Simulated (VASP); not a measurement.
# ZrO2: single point with PBE

The system is ZrO2.

```
Zr O
1.0
    -0.89183    5.24172    5.30464
     4.29745    0.00000    5.29290
     5.18927    5.24172   -0.01174
Zr O
8 16
Cartesian
  8.2434 5.0119 4.1696
  3.0541 5.0119 4.1814
  3.5000 2.8507 1.5290
  7.7975 8.0924 6.8219
  0.7974 2.3910 3.7639
  5.0949 7.6327 9.0568
  5.5408 5.4716 6.4044
  0.3515 5.4716 6.4162
  4.7678 6.1529 4.4974
  3.8759 6.1529 9.8020
  0.0244 1.7097 1.8568
  4.3218 6.9514 7.1497
  7.1239 6.5875 5.4175
  1.9346 6.5875 5.4293
  1.9169 3.9666 2.5159
  6.2143 9.2083 7.8088
  2.3806 1.2751 2.7770
  6.6780 6.5168 8.0699
  6.6603 3.8960 5.1565
  1.4710 3.8960 5.1683
  4.2731 3.5321 3.4361
  8.5705 8.7738 8.7290
  4.7190 4.3305 0.7838
  3.8271 4.3305 6.0884
```

```
Program                : VASP 6.6.1
Task                   : single point
Functional             : PBE
Potentials or basis    : VASP PAW PBE potentials, release 64 (Zr_sv, O)
Cutoff                 : 600 eV
k mesh                 : 1 × 1 × 1
Occupations            : gaussian, width 0.01 eV
Spin                   : no spin polarisation
Dipole correction      : no
Further INCAR settings : ALGO = Normal; EDIFF = 1e-06; NBANDS = 114
```

```json
{
  "Pressure": "1.3 GPa",
  "Largest force": "0.564 eV/Å"
}
```

Forces in eV/Å, atoms in the order of the input:
```
Zr  -0.184 -0.103 -0.252
Zr  -0.184 -0.103 -0.252
Zr  -0.184  0.103 -0.252
Zr  -0.184  0.103 -0.252
Zr   0.184 -0.103  0.252
Zr   0.184 -0.103  0.252
Zr   0.184  0.103  0.252
Zr   0.184  0.103  0.252
O    0.145 -0.142 -0.526
O    0.145 -0.142 -0.526
O    0.145  0.142 -0.526
O    0.145  0.142 -0.526
O   -0.231 -0.188  0.187
O   -0.231 -0.188  0.187
O    0.231 -0.188 -0.187
O    0.231 -0.188 -0.187
O   -0.231  0.188  0.187
O   -0.231  0.188  0.187
O    0.231  0.188 -0.187
O    0.231  0.188 -0.187
O   -0.145 -0.142  0.526
O   -0.145 -0.142  0.526
O   -0.145  0.142  0.526
O   -0.145  0.142  0.526
```

Stress tensor (GPa, compression positive):
```
1.01 0.00 0.75
0.00 2.07 0.00
0.75 0.00 0.84
```

Levels at points of the mesh, in eV from the Fermi level:
```tsv
k point	band 92	band 93	band 94	band 95	band 96	band 97	band 98	band 99	band 100	band 101
(0.00, 0.00, 0.00)	-0.74	-0.64	-0.63	-0.26	-0.07	3.89	3.89	3.92	4.13	4.43
```

Wall time 48 s on 1 thread of Intel(R) Xeon(R) 6975P-C (Granite Rapids), with other jobs on the host, peak memory 0.42 GiB.

Caveat: the k points lie up to 1.10 Å⁻¹ apart.
